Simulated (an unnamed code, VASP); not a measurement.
**Two plane-wave programs on Ge2Sb2Te5**

```xyz
54
Lattice="0.0055 -0.0090 -12.0524 -8.9948 8.9796 0.0109 5.9886 8.9680 -3.0091" Properties=species:S:1:pos:R:3 pbc="T T T"
Te   -0.0013    5.8514  -12.0079
Te    3.0609    9.0029  -12.0037
Te    0.0118    3.0255   -9.1533
Te    2.9553    5.9407   -9.0658
Te   -0.0829   -0.1091   -6.0748
Te   -3.0535    9.0011  -12.0224
Te    0.0305   12.0080  -12.0698
Te   -3.0347    6.0445   -9.0576
Te   -0.0939    9.0259   -8.9869
Te   -3.1165    2.9573   -6.1279
Te   -0.0759    6.0515   -6.1126
Te    2.8744    8.9080   -6.0878
Te    0.0437    2.9396   -3.0354
Te    3.1303    5.8950   -3.0288
Te    0.1458    0.6130   -0.0739
Te   -5.9084   11.8575  -12.0970
Te   -2.8941   14.8510  -12.1212
Te   -5.8214    8.9516   -9.0992
Te   -2.9529   11.7555   -9.1043
Te   -5.9252    5.7629   -5.9984
Te   -2.9754    8.9909   -6.1087
Te   -0.1224   11.9455   -6.0194
Te   -3.0540    6.0184   -3.0436
Te    0.0537    9.0478   -3.0753
Te   -3.0227    3.0711    0.0154
Te   -5.9136   11.8465   -6.0813
Te   -2.9677   14.7921   -5.9161
Te   -6.0200    8.8954   -2.9499
Te   -3.0055   12.0969   -3.0504
Te   -5.9846    5.9964    0.0119
Ge    2.7316    9.0480   -8.9836
Ge   -5.9152   11.9331   -2.9101
Ge   -3.0552    6.1710   -5.9678
Ge   -0.1346    9.0904   -5.9475
Ge   -5.7373   11.8023   -9.0037
Ge   -5.9855    5.8949   -2.8442
Ge    0.0670   12.0405   -2.8779
Ge   -3.1558    6.1642  -11.9411
Ge   -2.9874    3.2338   -9.0288
Ge   -0.2483    6.2276   -8.9977
Ge   -6.0074    8.8463  -11.9194
Ge   -3.0145   12.0059  -12.0798
Sb   -0.0515    2.9648   -6.1027
Sb    2.9841    5.7447   -6.0467
Sb   -9.0609    8.7228   -2.9695
Sb   -3.1946    3.0578   -3.0468
Sb    0.1036    5.9103   -2.8515
Sb    3.1671    9.1320   -2.9263
Sb    3.1052    5.8963  -12.0299
Sb    0.2273    0.1157   -9.1395
Sb   -3.0162   14.6186   -9.1048
Sb   -6.0817    8.5855   -5.9486
Sb   -2.9684    9.2566   -3.0548
Sb   -0.0216    9.0759  -11.9665
```

Alike in both runs: task single point; functional PBE; k mesh 2 × 2 × 2; occupations gaussian, width 0.03 eV; no spin polarisation.

|  | VASP | unnamed code |
| --- | --- | --- |
| version | VASP 6.6.1 | unnamed code |
| potentials or method | VASP PAW PBE potentials, release 64 (Te, Ge_d, Sb) | scalar-relativistic, plane waves, PAW |
| plane-wave cutoff (eV) | 520 | 420 |
| valence electrons in the cell | 408 | 828 |

|  | VASP | unnamed code | unnamed code less VASP |
| --- | --- | --- | --- |
| gap on the k mesh at the Fermi level (eV) | 0.12 | 0.12 | 0.000 |
| least direct gap on the mesh (eV) | 0.20 | 0.20 | +0.002 |

With one functional, cell and mesh, what is left measures potentials, basis and numerics. VASP's potentials hold 408 valence electrons a cell and the unnamed code's 828, so a difference there can come from the potentials and not from the codes. The unnamed code's warnings: optical cells memory short.

Spin-orbit coupling is off throughout.

How long it took:

|  | VASP | unnamed code |
| --- | --- | --- |
| wall time | not given | 35 min |
| run on | 1 MPI rank | 8 threads |
| processor | AMD EPYC 7R13 (Zen 3) | Intel Xeon 6975P-C (Granite Rapids) |
| GPUs | 1 NVIDIA H100 GPU | none |
| launch command | `mpirun -np 1 vasp_std > vasp.out` | `dft run input.yaml --threads 8 --pin off --max-ram 20480MiB --backend cpu --events-out ev --progress --plain --runs-dir out` |

Each time is that of a single run on a host shared with other jobs, which can slow it. A run may also have computed things that aren't shown. The unnamed code was a development build. These times show the scale of the cost.
